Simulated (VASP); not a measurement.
# Cs (P6_3/mmc) in VASP: notebook, part 2 of 2

VASP 6.6.1. Earlier steps stand in the parts before.

### Step 3. Single point, PBEsol

INCAR

```
SYSTEM = Cs
  ALGO = Normal
  EDIFF = 1E-6
  ENCUT = 500
  GGA = PS
  GGA_COMPAT = .False.
  ISIF = 2
  ISMEAR = 1
  LASPH = .True.
  LCHARG = .False.
  LREAL = .False.
  LWAVE = .False.
  NBANDS = 16
  NELM = 120
  PREC = Accurate
  SIGMA = 0.1
```

KPOINTS

```
k-points
0
Gamma
  3 3 2
  0 0 0
```

POSCAR

```
Cs
1.0
    5.5663060500      0.0000000000      0.0000000000
   -2.7831530300      4.8205624500      0.0000000000
    0.0000000000      0.0000000000      9.2584789600
Cs
2
Direct
    0.3333333333      0.6666666667      0.2500000000
    0.6666666667      0.3333333333      0.7500000000
```

Potentials or basis: VASP PAW PBE potentials, release 64 (Cs_sv).

Run with:

```console
> cat potpaw_PBE.64/Cs_sv/POTCAR > POTCAR
> mpirun -np 1 vasp_std > vasp.out
```

OUTCAR:

```text
SYSTEM = Cs
   EDIFF = 1E-6
   ENCUT = 500
   GGA = PS
   ISIF = 2
   ISMEAR = 1
   LASPH = .True.
   LREAL = .False.
   NELM = 120
   PREC = Accurate

 ion  position               nearest neighbor table
   1  0.333  0.667  0.250-
   2  0.667  0.333  0.750-

  LATTYP: Found a hexagonal cell.
 ALAT       =     5.5663060500
 C/A-ratio  =     1.6633075646

  Lattice vectors:

 A1 = (   5.5663060500,   0.0000000000,   0.0000000000)
 A2 = (  -2.7831530300,   4.8205624500,   0.0000000000)
 A3 = (   0.0000000000,   0.0000000000,   9.2584789600)

Analysis of symmetry for initial positions (statically):
=====================================================================
 Subroutine PRICEL returns:
 Original cell was already a primitive cell.

 Routine SETGRP: Setting up the symmetry group for a
 hexagonal supercell.

 Subroutine GETGRP returns: Found 24 space group operations
 (whereof 12 operations were pure point group operations)
 out of a pool of 24 trial point group operations.

The static configuration has the point symmetry D_3d.
 The point group associated with its full space group is D_6h.

Analysis of symmetry for dynamics (positions and initial velocities):
=====================================================================
 Subroutine PRICEL returns:
 Original cell was already a primitive cell.

 Routine SETGRP: Setting up the symmetry group for a
 hexagonal supercell.

 Subroutine GETGRP returns: Found 24 space group operations
 (whereof 12 operations were pure point group operations)
 out of a pool of 24 trial point group operations.

The dynamic configuration has the point symmetry D_3d.
 The point group associated with its full space group is D_6h.

 Subroutine INISYM returns: Found 24 space group operations
 (whereof 12 operations are pure point group operations),
 and found     1 'primitive' translations

----------------------------------------------------------------------------------------

                                     Primitive cell

  volume of cell :     248.4302

  direct lattice vectors                    reciprocal lattice vectors
     5.566306050  0.000000000  0.000000000     0.179652357  0.103722337  0.000000000
    -2.783153030  4.820562450  0.000000000     0.000000000  0.207444673  0.000000000
     0.000000000  0.000000000  9.258478960     0.000000000  0.000000000  0.108009102

  length of vectors
     5.566306050  5.566306057  9.258478960     0.207444673  0.207444673  0.108009102

  position of ions in fractional coordinates (direct lattice)
     0.333333333  0.666666667  0.250000000
     0.666666667  0.333333333  0.750000000

  ion indices of the primitive-cell ions
   primitive index   ion index
                 1           1
                 2           2

----------------------------------------------------------------------------------------

 KPOINTS: k-points

Automatic generation of k-mesh.
 Grid dimensions read from file:
 generate k-points for:    3    3    2

 Generating k-lattice:

  Cartesian coordinates                     Fractional coordinates (reciprocal lattice)
     0.059884119  0.034574112  0.000000000     0.333333333 -0.000000000  0.000000000
     0.000000000  0.069148224  0.000000000     0.000000000  0.333333333  0.000000000
     0.000000000  0.000000000  0.054004551     0.000000000  0.000000000  0.500000000

  Length of vectors
     0.069148224  0.069148224  0.054004551

  Shift w.r.t. Gamma in fractional coordinates (k-lattice)
     0.000000000  0.000000000  0.000000000

 Subroutine IBZKPT returns following result:
 ===========================================

 Found      6 irreducible k-points:

 Following reciprocal coordinates:
            Coordinates               Weight
  0.000000  0.000000  0.000000      1.000000
  0.333333 -0.000000  0.000000      6.000000
  0.333333  0.333333  0.000000      2.000000
  0.000000  0.000000  0.500000      1.000000
  0.333333 -0.000000  0.500000      6.000000
  0.333333  0.333333  0.500000      2.000000
   k-points           NKPTS =      6   k-points in BZ     NKDIM =      6   number of bands    NBANDS=     16
   number of dos      NEDOS =    301   number of ions     NIONS =      2
   total plane-waves  NPLWV = 123480
   dimension x,y,z NGX =    42 NGY =   42 NGZ =   70
   dimension x,y,z NGXF=    84 NGYF=   84 NGZF=  140
   ions per type =               2
   NGX,Y,Z   is equivalent  to a cutoff of  12.54, 12.54, 12.57 a.u.
   NGXF,Y,Z  is equivalent  to a cutoff of  25.09, 25.09, 25.14 a.u.
 SYSTEM =  Cs
   PREC   = accura    normal or accurate (medium, high low for compatibility)
   ISTART =      0    job   : 0-new  1-cont  2-samecut
   ICHARG =      2    charge: 1-file 2-atom 10-const
   ISPIN  =      1    spin polarized calculation?
   LNONCOLLINEAR =      F non collinear calculations
   LSORBIT =      F    spin-orbit coupling
   LASPH  =      T    aspherical Exc in radial PAW
   ENCUT  =  500.0 eV  36.75 Ry    6.06 a.u.  10.15 10.15 16.88*2*pi/ulx,y,z
   NELM   =    120;   NELMIN=  2; NELMDL= -5     # of ELM steps
   EDIFF  = 0.1E-05   stopping-criterion for ELM
   LREAL  =      F    real-space projection
   EDIFFG = 0.1E-04   stopping-criterion for IOM
   NSW    =      0    number of steps for IOM
   IBRION =     -1    ionic relax: 0-MD 1-quasi-New 2-CG
   NFREE  =      0    steps in history (QN), initial steepest desc. (CG)
   ISIF   =      2    stress and relaxation
   ISYM   =      2    0-nonsym 1-usesym 2-fastsym
   POTIM  = 0.5000    time-step for ionic-motion
   TEBEG  =    0.0;   TEEND  =   0.0 temperature during run
   PSTRESS=    0.0 pullay stress
   NELECT =      18.0000    total number of electrons
   NUPDOWN=      -1.0000    fix difference up-down
   EMIN   =  10.00;   EMAX   =-10.00  energy-range for DOS
   EFERMI =   0.00;   METHOD = LEGACY
   ISMEAR =     1;   SIGMA  =   0.10  broadening in eV -4-tet -1-fermi 0-gaus
   EFERMI_NEDOS =   21; number of points for ismear=-14 and -15
   IALGO  =     38    algorithm
   IMIX   =      4    mixing-type and parameters
     AMIX     =   0.40;   BMIX     =  1.00
     AMIX_MAG =   1.60;   BMIX_MAG =  1.00
  volume/ion in A,a.u.               =     124.22       838.24
  Fermi-wavevector in a.u.,A,eV,Ry     =   0.682492  1.289723  6.337529  0.465795
  Thomas-Fermi vector in A             =   1.761581
   LORBIT       =      0    0 simple, 1 ext, 2 COOP (PROOUT), +10 PAW based schemes
   GGA     = PS    functional components
   LHFCALC =     F    Hartree Fock is set to
   AEXX    =    0.0000 exact exchange contribution
   IVDW    =     0    specifies the selected vdW correction
   LEPSILON=     F    determine dielectric tensor
   LRPA    =     F    only Hartree local field effects (RPA)
 non-spin polarized calculation
 Methfessel and Paxton  Order N= 1 SIGMA  =   0.10
  energy-cutoff  :      500.00
  volume of cell :      248.43
 maximum number of plane-waves:      6328
 NGX is ok and might be reduce to    42

 number of electron      18.0000000 magnetization

 Free energy of the ion-electron system (eV)
  ---------------------------------------------------
  ext. energy  EPLUGINS =         0.00000000
  ---------------------------------------------------
  free energy    TOTEN  =        -1.89664726 eV

  energy without entropy =       -1.88318186  energy(sigma->0) =       -1.89215879

 E-fermi :  -0.0421     XC(G=0):  -5.2807

 val. band max:       -0.0733787723   @ k =   0.3333  -0.0000   0.5000
 cond. band min:       0.1495683724   @ k =   0.0000   0.0000   0.0000
 fundamental gap:      0.2229471447
 Fermi energy:        -0.0421041514

 k-point     1 :       0.0000    0.0000    0.0000
  band No.  band energies     occupation
      1     -23.7029      2.00000
      2     -23.6991      2.00000
      3     -10.5297      2.00000
      4     -10.4476      2.00000
      5     -10.4476      2.00000
      6     -10.4346      2.00000
[... 8 lines left out ...]
     15       2.8485      0.00000
     16       2.8485      0.00000
[... 77 lines left out ...]
 k-point     6 :       0.3333    0.3333    0.5000
  band No.  band energies     occupation
      1     -23.6977      2.00000
      2     -23.6977      2.00000
      3     -10.5157      2.00000
      4     -10.5157      2.00000
      5     -10.4997      2.00000
      6     -10.4997      2.00000
[... 8 lines left out ...]
     15       2.8396      0.00000
     16       2.8396      0.00000

------------------------ aborting loop because EDIFF is reached ----------------------------------------

  FORCE on cell =-STRESS in cart. coord.  units (eV):
  Direction    XX          YY          ZZ          XY          YZ          ZX
  --------------------------------------------------------------------------------------
  -------------------------------------------------------------------------------------
  Total       -0.2964717     -0.2964717     -0.5163885      0.0000000      0.0000000      0.0000000
  in kB       -1.9120065     -1.9120065     -3.3302949      0.0000000      0.0000000      0.0000000
  external PRESSURE =      -2.3847693 kB  Pullay stress =       0.0000000 kB

 VOLUME and BASIS-vectors are now :
 -----------------------------------------------------------------------------
  energy-cutoff  :      500.00
  volume of cell :      248.43
      direct lattice vectors                 reciprocal lattice vectors
     5.566306050  0.000000000  0.000000000     0.179652357  0.103722337  0.000000000
    -2.783153030  4.820562450  0.000000000     0.000000000  0.207444673  0.000000000
     0.000000000  0.000000000  9.258478960     0.000000000  0.000000000  0.108009102

 POSITION                                       TOTAL-FORCE (eV/Angst)
 -----------------------------------------------------------------------------------
     -0.00000      3.21371      2.31462        -0.000000     -0.000000      0.000000
      2.78315      1.60685      6.94386         0.000000      0.000000      0.000000
 -----------------------------------------------------------------------------------
    total drift:                                0.000000     -0.000000      0.000000

  FREE ENERGIE OF THE ION-ELECTRON SYSTEM (eV)
  ---------------------------------------------------
  free  energy   TOTEN  =        -1.8966472554 eV

  energy  without entropy=       -1.8831818635  energy(sigma->0) =       -1.89215879
```

OSZICAR:

```text
N       E                     dE             d eps       ncg     rms          rms(c)
DAV:   1     0.136710800930E+03    0.13671E+03   -0.56660E+03   192   0.783E+02
DAV:   2     0.155032377405E+02   -0.12121E+03   -0.11620E+03   304   0.150E+02
DAV:   3    -0.150629168998E+01   -0.17010E+02   -0.16944E+02   248   0.622E+01
DAV:   4    -0.189140823779E+01   -0.38512E+00   -0.38476E+00   272   0.106E+01
DAV:   5    -0.189438220614E+01   -0.29740E-02   -0.29739E-02   256   0.950E-01    0.188E-01
DAV:   6    -0.189523273430E+01   -0.85053E-03   -0.21133E-03   256   0.222E-01    0.136E-01
DAV:   7    -0.189656620337E+01   -0.13335E-02   -0.55454E-03   240   0.368E-01    0.390E-02
DAV:   8    -0.189664595226E+01   -0.79749E-04   -0.16851E-04   240   0.625E-02    0.119E-02
DAV:   9    -0.189664780135E+01   -0.18491E-05   -0.25844E-05   256   0.240E-02    0.490E-03
DAV:  10    -0.189664725536E+01    0.54599E-06   -0.14987E-06   208   0.582E-03
   1 F= -.18966473E+01 E0= -.18921588E+01  d E =-.134654E-01
```

Wall time 21 s (1 thread of Intel Xeon (Emerald Rapids), shared host); peak memory 0.32 GiB.

What came out:

```yaml
Free_energy: -1.8966 eV
Pressure: -0.2 GPa
Band_gap_on_the_k_mesh: zero (bands 9 and 10 overlap by 1.85 eV)
```

Stress tensor (GPa, compression positive):
```
-0.19  0.00  0.00
 0.00 -0.19  0.00
 0.00  0.00 -0.33
```

Caveat: the k points lie up to 0.43 Å⁻¹ apart, too coarse for converged energies and pressures of a metal; the PAW data sets were made with another functional, which shifts forces and pressure a little; spin-orbit coupling is left out, which moves the levels of the heavy elements.

The gap in the log of VASP goes by the Fermi energy; the results here count the filled bands.